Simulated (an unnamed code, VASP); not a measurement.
## K: VASP beside the unnamed code

File POSCAR:

```
K
1.0
    4.4144247520      0.0000000000      0.0000000000
   -0.0015065291      4.4190526552      0.0000000000
   -2.1457294154     -2.1873041691      8.0101231435
K
2
Direct
    0.3688105000      0.6209596000      0.7506401400
    0.6311895000      0.3790404000      0.2493598600
```

The input INCAR.step1:

```
SYSTEM = K
PREC = Accurate
ENCUT = 520
ISMEAR = 0
SIGMA = 0.1
LREAL = .FALSE.
LASPH = .TRUE.
NELM = 80
NBANDS = 16
GGA = PE
ALGO = Normal
EDIFF = 1E-4
LWAVE = .TRUE.
LCHARG = .FALSE.
```

The input INCAR.step2:

```
SYSTEM = K
PREC = Accurate
ENCUT = 520
EDIFF = 1E-6
ISMEAR = 0
SIGMA = 0.1
LREAL = .FALSE.
LASPH = .TRUE.
NELM = 80
ALGO = Normal
ISIF = 2
LWAVE = .FALSE.
LCHARG = .FALSE.
METAGGA = R2SCAN
LMIXTAU = .TRUE.
NBANDS = 16
ISTART = 1
```

Contents of KPOINTS:

```
Automatic mesh
0
G
  4 4 4
  0 0 0
```

Input for the unnamed code:

```yaml
crystal:
  lattice:
    - [4.414424752, 0.0, 0.0]
    - [-0.0015065291, 4.4190526552, 0.0]
    - [-2.1457294154, -2.1873041691, 8.0101231435]
  atoms:
    - { symbol: K, position: [0.3688105, 0.6209596, 0.75064014] }
    - { symbol: K, position: [0.6311895, 0.3790404, 0.24935986] }
basis:
  ecutwfc: 500
kpoints:
  mp_grid: { grid: [4, 4, 4] }
hamiltonian:
  xc: r2scan
scf:
  occupations: { method: gaussian, width: 0.1 }
output:
  forces: true
  stress: true
  eigenvalues: true
```

Alike in both runs: task single point; functional r2SCAN; k mesh 4 × 4 × 4; occupations gaussian, width 0.1 eV; no spin polarisation.

|  | VASP | unnamed code |
| --- | --- | --- |
| version | VASP 6.6.1 | unnamed code |
| potentials or method | VASP PAW PBE potentials, release 64 (K_sv), cutoff 520 eV | scalar-relativistic, plane waves, PAW |
| valence electrons in the cell | 18 | 18 |

|  | VASP | unnamed code | unnamed code less VASP |
| --- | --- | --- | --- |
| gap on the k mesh at the Fermi level (eV) | none | none | - |
| pressure (GPa) | 0.0 | 0.0 | +0.02 |
| traceless stress, the component that is largest in VASP (GPa) | -0.06 | -0.06 | -0.001 |
| rms of the force components (eV/Å) | 0.003 | 0.003 | 0.0000 |

VASP's potentials were made for PBE, not for r2SCAN. Atom by atom the forces differ by 0.000 eV/Å (rms over components). A gap of «none» marks a metal or a gap that the smearing closes. With one functional, cell and mesh, what is left measures potentials, basis and numerics.

The k mesh is coarse, so the values compare programs but aren't converged.
